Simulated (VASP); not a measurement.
# AlB2N3 (Cmcm) in VASP: notebook

AlB2N3 is run at these levels: PBE; tasks: single point.

Program: VASP 6.6.1. These are calculated values, not measurements. Logs are shortened: lines on timing, memory, paths and dates and some standing lists are left out, and cuts for length are marked.

### Step 1. The cell of the first run

It takes space group Cmcm (No. 63, orthorhombic). Conventional cell: a = 8.150 Å, b = 4.706 Å, c = 6.767 Å, α = 90.00°, β = 90.00°, γ = 90.00°. Within 2.4 Å of Al (site symmetry m2m) lie 3 N at 1.79 to 1.80 Å. B (site symmetry m) has 3 N at 1.46 to 1.48 Å within 2.0 Å. Within 2.0 Å of N (site symmetry m) lie 2 B at 1.46 Å and 1 Al at 1.79 Å. Within 2.0 Å of N (site symmetry m2m) lie 2 B at 1.48 Å and 1 Al at 1.80 Å.

### Step 2. Single point, PBE

File INCAR:

```
PREC = Accurate ; ENCUT = 520
EDIFF = 1E-7 ; ISMEAR = 0
SIGMA = 0.1 ; LREAL = F
LASPH = T ; NELM = 100
ALGO = Normal ; ISIF = 2
LWAVE = F ; LCHARG = T
GGA = PE ; LELF = T
LVHAR = T ; NBANDS = 36
```

File KPOINTS:

```
Automatic mesh
0
Gamma
  3 3 2
```

File POSCAR:

```
AlB2N3
1.0
    0.0000000000      4.7055663126      0.0000000000
    4.0752089352     -2.3527831563      0.0000000000
    0.0000000000      0.0000000000     -6.7673570060
Al B N
2 4 6
Direct
    0.1843675655      0.0000000000      0.7500000000
    0.8156324345      0.0000000000      0.2500000000
    0.5144369216      0.6647539095      0.7500000000
    0.8496830121      0.3352460905      0.7500000000
    0.1503169879      0.6647539095      0.2500000000
    0.4855630784      0.3352460905      0.2500000000
    0.4352872972      0.6178987215      0.2500000000
    0.1987634286      0.0000000000      0.2500000000
    0.8173885757      0.3821012785      0.2500000000
    0.1826114243      0.6178987215      0.7500000000
    0.8012365714      0.0000000000      0.7500000000
    0.5647127028      0.3821012785      0.7500000000
```

Potentials or basis: VASP PAW PBE potentials, release 64 (Al, B, N).

On the command line:

```bash
$ cat potpaw_PBE.64/Al/POTCAR potpaw_PBE.64/B/POTCAR potpaw_PBE.64/N/POTCAR > POTCAR
$ mpirun -np 1 vasp_std > vasp.out
```

OUTCAR:

```text
PREC = Accurate
   ENCUT = 520
   EDIFF = 1E-7
   ISMEAR = 0
   LREAL = F
   LASPH = T
   NELM = 100
   ISIF = 2
   GGA = PE

 ion  position               nearest neighbor table
   1  0.184  0.000  0.750-  10 1.79  12 1.79  11 1.80   3 2.71   4 2.71   4 2.71   3 2.71   4 2.73
                             3 2.73
   2  0.816  0.000  0.250-   7 1.79   9 1.79   8 1.80   5 2.71   6 2.71   6 2.71   5 2.71   6 2.73
                             5 2.73
   3  0.514  0.665  0.750-  12 1.46  10 1.46  11 1.48   1 2.71   1 2.71   1 2.73
   4  0.850  0.335  0.750-  10 1.46  12 1.46  11 1.48   1 2.71   1 2.71   1 2.73
   5  0.150  0.665  0.250-   9 1.46   7 1.46   8 1.48   2 2.71   2 2.71   2 2.73
   6  0.486  0.335  0.250-   7 1.46   9 1.46   8 1.48   2 2.71   2 2.71   2 2.73
   7  0.435  0.618  0.250-   6 1.46   5 1.46   2 1.79
   8  0.199  0.000  0.250-   5 1.48   6 1.48   2 1.80
   9  0.817  0.382  0.250-   5 1.46   6 1.46   2 1.79
  10  0.183  0.618  0.750-   4 1.46   3 1.46   1 1.79
  11  0.801  0.000  0.750-   3 1.48   4 1.48   1 1.80
  12  0.565  0.382  0.750-   3 1.46   4 1.46   1 1.79

  LATTYP: Found a base centered orthorhombic cell.
 ALAT       =     4.7055663126
 B/A-ratio  =     1.7320801215
 C/A-ratio  =     1.4381599485

  Lattice vectors:

 A1 = (  -4.0752089352,   2.3527831563,   0.0000000000)
 A2 = (   4.0752089352,   2.3527831563,   0.0000000000)
 A3 = (   0.0000000000,   0.0000000000,  -6.7673570060)

Analysis of symmetry for initial positions (statically):
=====================================================================
 Subroutine PRICEL returns:
 Original cell was already a primitive cell.

 Routine SETGRP: Setting up the symmetry group for a
 base centered orthorhombic supercell.

 Subroutine GETGRP returns: Found  8 space group operations
 (whereof  4 operations were pure point group operations)
 out of a pool of  8 trial point group operations.

The static configuration has the point symmetry C_2h.
 The point group associated with its full space group is D_2h.

Analysis of symmetry for dynamics (positions and initial velocities):
=====================================================================
 Subroutine PRICEL returns:
 Original cell was already a primitive cell.

 Routine SETGRP: Setting up the symmetry group for a
 base centered orthorhombic supercell.

 Subroutine GETGRP returns: Found  8 space group operations
 (whereof  4 operations were pure point group operations)
 out of a pool of  8 trial point group operations.

The dynamic configuration has the point symmetry C_2h.
 The point group associated with its full space group is D_2h.

 Subroutine INISYM returns: Found  8 space group operations
 (whereof  4 operations are pure point group operations),
 and found     1 'primitive' translations

----------------------------------------------------------------------------------------

                                     Primitive cell

  volume of cell :     129.7720

  direct lattice vectors                    reciprocal lattice vectors
     0.000000000  4.705566313  0.000000000     0.122693096  0.212514272  0.000000000
     4.075208935 -2.352783156  0.000000000     0.245386191  0.000000000  0.000000000
     0.000000000  0.000000000 -6.767357006     0.000000000  0.000000000 -0.147768176

  length of vectors
     4.705566313  4.705626042  6.767357006     0.245389306  0.245386191  0.147768176

  position of ions in fractional coordinates (direct lattice)
     0.184367565  0.000000000  0.750000000
     0.815632435  0.000000000  0.250000000
     0.514436922  0.664753909  0.750000000
     0.849683012  0.335246091  0.750000000
     0.150316988  0.664753909  0.250000000
     0.485563078  0.335246091  0.250000000
     0.435287297  0.617898721  0.250000000
     0.198763429  0.000000000  0.250000000
     0.817388576  0.382101279  0.250000000
     0.182611424  0.617898721  0.750000000
     0.801236571  0.000000000  0.750000000
     0.564712703  0.382101279  0.750000000

  ion indices of the primitive-cell ions
   primitive index   ion index
                 1           1
                 2           2
                 3           3
                 4           4
                 5           5
                 6           6
                 7           7
                 8           8
                 9           9
                10          10
                11          11
                12          12

----------------------------------------------------------------------------------------

 KPOINTS: Automatic mesh

Automatic generation of k-mesh.
 Grid dimensions read from file:
 generate k-points for:    3    3    2

 Generating k-lattice:

  Cartesian coordinates                     Fractional coordinates (reciprocal lattice)
     0.040897699  0.070838091  0.000000000     0.333333333  0.000000000  0.000000000
     0.081795397  0.000000000  0.000000000     0.000000000  0.333333333  0.000000000
     0.000000000  0.000000000 -0.073884088     0.000000000  0.000000000  0.500000000

  Length of vectors
     0.081796435  0.081795397  0.073884088

  Shift w.r.t. Gamma in fractional coordinates (k-lattice)
     0.000000000  0.000000000  0.000000000

 Subroutine IBZKPT returns following result:
 ===========================================

 Found      8 irreducible k-points:

 Following reciprocal coordinates:
            Coordinates               Weight
  0.000000  0.000000  0.000000      1.000000
  0.333333  0.000000  0.000000      4.000000
  0.000000  0.333333  0.000000      2.000000
  0.333333  0.333333  0.000000      2.000000
  0.000000  0.000000  0.500000      1.000000
  0.333333  0.000000  0.500000      4.000000
  0.000000  0.333333  0.500000      2.000000
  0.333333  0.333333  0.500000      2.000000
   k-points           NKPTS =      8   k-points in BZ     NKDIM =      8   number of bands    NBANDS=     36
   number of dos      NEDOS =    301   number of ions     NIONS =     12
   total plane-waves  NPLWV =  64800
   dimension x,y,z NGX =    36 NGY =   36 NGZ =   50
   dimension x,y,z NGXF=    72 NGYF=   72 NGZF=  100
   ions per type =               2   4   6
   NGX,Y,Z   is equivalent  to a cutoff of  12.72, 12.72, 12.28 a.u.
   NGXF,Y,Z  is equivalent  to a cutoff of  25.44, 25.44, 24.57 a.u.
 SYSTEM =  unknown system
   PREC   = accura    normal or accurate (medium, high low for compatibility)
   ISTART =      0    job   : 0-new  1-cont  2-samecut
   ICHARG =      2    charge: 1-file 2-atom 10-const
   ISPIN  =      1    spin polarized calculation?
   LNONCOLLINEAR =      F non collinear calculations
   LSORBIT =      F    spin-orbit coupling
   LASPH  =      T    aspherical Exc in radial PAW
   ENCUT  =  520.0 eV  38.22 Ry    6.18 a.u.   8.75  8.75 12.58*2*pi/ulx,y,z
   NELM   =    100;   NELMIN=  2; NELMDL= -5     # of ELM steps
   EDIFF  = 0.1E-06   stopping-criterion for ELM
   LREAL  =      F    real-space projection
   EDIFFG = 0.1E-05   stopping-criterion for IOM
   NSW    =      0    number of steps for IOM
   IBRION =     -1    ionic relax: 0-MD 1-quasi-New 2-CG
   NFREE  =      0    steps in history (QN), initial steepest desc. (CG)
   ISIF   =      2    stress and relaxation
   ISYM   =      2    0-nonsym 1-usesym 2-fastsym
   POTIM  = 0.5000    time-step for ionic-motion
   TEBEG  =    0.0;   TEEND  =   0.0 temperature during run
   PSTRESS=    0.0 pullay stress
   NELECT =      48.0000    total number of electrons
   NUPDOWN=      -1.0000    fix difference up-down
   EMIN   =  10.00;   EMAX   =-10.00  energy-range for DOS
   EFERMI =   0.00;   METHOD = LEGACY
   ISMEAR =     0;   SIGMA  =   0.10  broadening in eV -4-tet -1-fermi 0-gaus
   EFERMI_NEDOS =   21; number of points for ismear=-14 and -15
   IALGO  =     38    algorithm
   IMIX   =      4    mixing-type and parameters
     AMIX     =   0.40;   BMIX     =  1.00
     AMIX_MAG =   1.60;   BMIX_MAG =  1.00
  volume/ion in A,a.u.               =      10.81        72.98
  Fermi-wavevector in a.u.,A,eV,Ry     =   1.175154  2.220720 18.789483  1.380988
  Thomas-Fermi vector in A             =   2.311540
   LORBIT       =      0    0 simple, 1 ext, 2 COOP (PROOUT), +10 PAW based schemes
   GGA     = PE    functional components
   LHFCALC =     F    Hartree Fock is set to
   AEXX    =    0.0000 exact exchange contribution
   IVDW    =     0    specifies the selected vdW correction
   LEPSILON=     F    determine dielectric tensor
   LRPA    =     F    only Hartree local field effects (RPA)
 non-spin polarized calculation
 Gauss-broadening in eV      SIGMA  =   0.10
  energy-cutoff  :      520.00
  volume of cell :      129.77
 maximum number of plane-waves:      3547
 NGX is ok and might be reduce to    36

 number of electron      48.0000000 magnetization

 Free energy of the ion-electron system (eV)
  ---------------------------------------------------
  ext. energy  EPLUGINS =         0.00000000
  ---------------------------------------------------
  free energy    TOTEN  =       -96.77496027 eV

  energy without entropy =      -96.77496027  energy(sigma->0) =      -96.77496027

 E-fermi :   3.2538     XC(G=0):  -9.7178

 val. band max:        2.7460758409   @ k =   0.0000   0.0000   0.5000
 cond. band min:       6.2877894976   @ k =   0.0000   0.0000   0.0000
 fundamental gap:      3.5417136567
 Fermi energy:         3.2538422222

 k-point     1 :       0.0000    0.0000    0.0000
  band No.  band energies     occupation
      1     -13.7919      2.00000
      2     -13.5032      2.00000
      3     -10.7227      2.00000
      4     -10.7038      2.00000
      5     -10.6905      2.00000
      6     -10.6597      2.00000
[... 28 lines left out ...]
     35      12.5970      0.00000
     36      12.7381      0.00000

 k-point     2 :       0.3333    0.0000    0.0000
  band No.  band energies     occupation
      1     -13.2320      2.00000
      2     -12.9826      2.00000
      3     -11.6504      2.00000
      4     -11.4946      2.00000
      5     -10.9647      2.00000
      6     -10.9060      2.00000
[... 28 lines left out ...]
     35      12.4626      0.00000
     36      12.8651      0.00000

 k-point     3 :       0.0000    0.3333    0.0000
  band No.  band energies     occupation
      1     -13.2281      2.00000
      2     -12.9662      2.00000
      3     -11.6785      2.00000
      4     -11.5377      2.00000
      5     -10.9150      2.00000
      6     -10.9099      2.00000
[... 28 lines left out ...]
     35      12.6135      0.00000
     36      12.8160      0.00000

 k-point     4 :       0.3333    0.3333    0.0000
  band No.  band energies     occupation
      1     -12.3835      2.00000
      2     -12.3826      2.00000
      3     -12.2861      2.00000
      4     -12.1589      2.00000
      5     -11.3712      2.00000
      6     -11.3067      2.00000
[... 28 lines left out ...]
     35      11.3915      0.00000
     36      11.5491      0.00000

 k-point     5 :       0.0000    0.0000    0.5000
  band No.  band energies     occupation
      1     -13.6520      2.00000
      2     -13.6520      2.00000
      3     -10.7130      2.00000
      4     -10.7130      2.00000
      5     -10.6746      2.00000
      6     -10.6746      2.00000
[... 28 lines left out ...]
     35      12.6815      0.00000
     36      12.6815      0.00000

 k-point     6 :       0.3333    0.0000    0.5000
  band No.  band energies     occupation
      1     -13.1100      2.00000
      2     -13.1100      2.00000
      3     -11.5741      2.00000
      4     -11.5741      2.00000
      5     -10.9363      2.00000
      6     -10.9363      2.00000
[... 28 lines left out ...]
     35      12.8041      0.00000
     36      12.8041      0.00000

 k-point     7 :       0.0000    0.3333    0.5000
  band No.  band energies     occupation
      1     -13.1007      2.00000
      2     -13.1007      2.00000
      3     -11.6070      2.00000
      4     -11.6070      2.00000
      5     -10.9148      2.00000
      6     -10.9148      2.00000
[... 28 lines left out ...]
     35      12.6297      0.00000
     36      12.6297      0.00000

 k-point     8 :       0.3333    0.3333    0.5000
  band No.  band energies     occupation
      1     -12.3287      2.00000
      2     -12.3287      2.00000
      3     -12.2735      2.00000
      4     -12.2735      2.00000
      5     -11.3488      2.00000
      6     -11.3488      2.00000
[... 28 lines left out ...]
     35      11.6376      0.00000
     36      11.6376      0.00000

------------------------ aborting loop because EDIFF is reached ----------------------------------------

  FORCE on cell =-STRESS in cart. coord.  units (eV):
  Direction    XX          YY          ZZ          XY          YZ          ZX
  --------------------------------------------------------------------------------------
  -------------------------------------------------------------------------------------
  Total        0.0749200      0.0614863     -0.1273694      0.0000000      0.0000000      0.0000000
  in kB        0.9249696      0.7591159     -1.5725153      0.0000000      0.0000000      0.0000000
  external PRESSURE =       0.0371900 kB  Pullay stress =       0.0000000 kB

 VOLUME and BASIS-vectors are now :
 -----------------------------------------------------------------------------
  energy-cutoff  :      520.00
  volume of cell :      129.77
      direct lattice vectors                 reciprocal lattice vectors
     0.000000000  4.705566313  0.000000000     0.122693096  0.212514272  0.000000000
     4.075208935 -2.352783156  0.000000000     0.245386191  0.000000000  0.000000000
     0.000000000  0.000000000 -6.767357006     0.000000000  0.000000000 -0.147768176

 POSITION                                       TOTAL-FORCE (eV/Angst)
 -----------------------------------------------------------------------------------
      0.00000      0.86755     -5.07552         0.000000     -0.001657      0.000000
      0.00000      3.83801     -1.69184         0.000000      0.001657     -0.000000
      2.70901      0.85670     -5.07552        -0.004138     -0.004151     -0.000000
      1.36620      3.20948     -5.07552         0.004138     -0.004151      0.000000
      2.70901     -0.85670     -1.69184        -0.004138      0.004151     -0.000000
      1.36620      1.49609     -1.69184         0.004138      0.004151     -0.000000
      2.51807      0.59449     -1.69184         0.012302      0.005682      0.000000
      0.00000      0.93529     -1.69184         0.000000     -0.017284     -0.000000
      1.55714      2.94727     -1.69184        -0.012302      0.005682      0.000000
      2.51807     -0.59449     -5.07552         0.012302     -0.005682      0.000000
      0.00000      3.77027     -5.07552         0.000000      0.017284      0.000000
      1.55714      1.75829     -5.07552        -0.012302     -0.005682      0.000000
 -----------------------------------------------------------------------------------
    total drift:                                0.000000      0.000000     -0.000000

  FREE ENERGIE OF THE ION-ELECTRON SYSTEM (eV)
  ---------------------------------------------------
  free  energy   TOTEN  =       -96.7749602668 eV

  energy  without entropy=      -96.7749602668  energy(sigma->0) =      -96.77496027
```

Run time: 25 s. Hardware: 1 thread of Intel Xeon 6975P-C (Granite Rapids), shared host; peak memory 0.24 GiB.

What came out:

```
Free energy            : -96.7750 eV
Pressure               : 0.0 GPa
Largest force          : 0.017 eV/Å
Band gap on the k mesh : 3.54 eV (least direct gap 3.56 eV)
```

Forces on the atoms (eV/Å):
```
Al   0.000 -0.002  0.000
Al   0.000  0.002  0.000
B   -0.004 -0.004  0.000
B    0.004 -0.004  0.000
B   -0.004  0.004  0.000
B    0.004  0.004  0.000
N    0.012  0.006  0.000
N    0.000 -0.017  0.000
N   -0.012  0.006  0.000
N    0.012 -0.006  0.000
N    0.000  0.017  0.000
N   -0.012 -0.006  0.000
```

Levels at points of the mesh, in eV from the valence-band top:
```tsv
k point	band 22	band 23	band 24	band 25	band 26	band 27
(0.00, 0.00, 0.00)	-0.19	-0.18	-0.01	3.54	3.99	4.20
(0.00, 0.00, 0.50)	-0.16	0.00	0.00	3.87	3.87	4.93
```

Caveat: the k points lie up to 0.51 Å⁻¹ apart. A k mesh can miss the band edges.

(Part 1 of 2 ends here.)
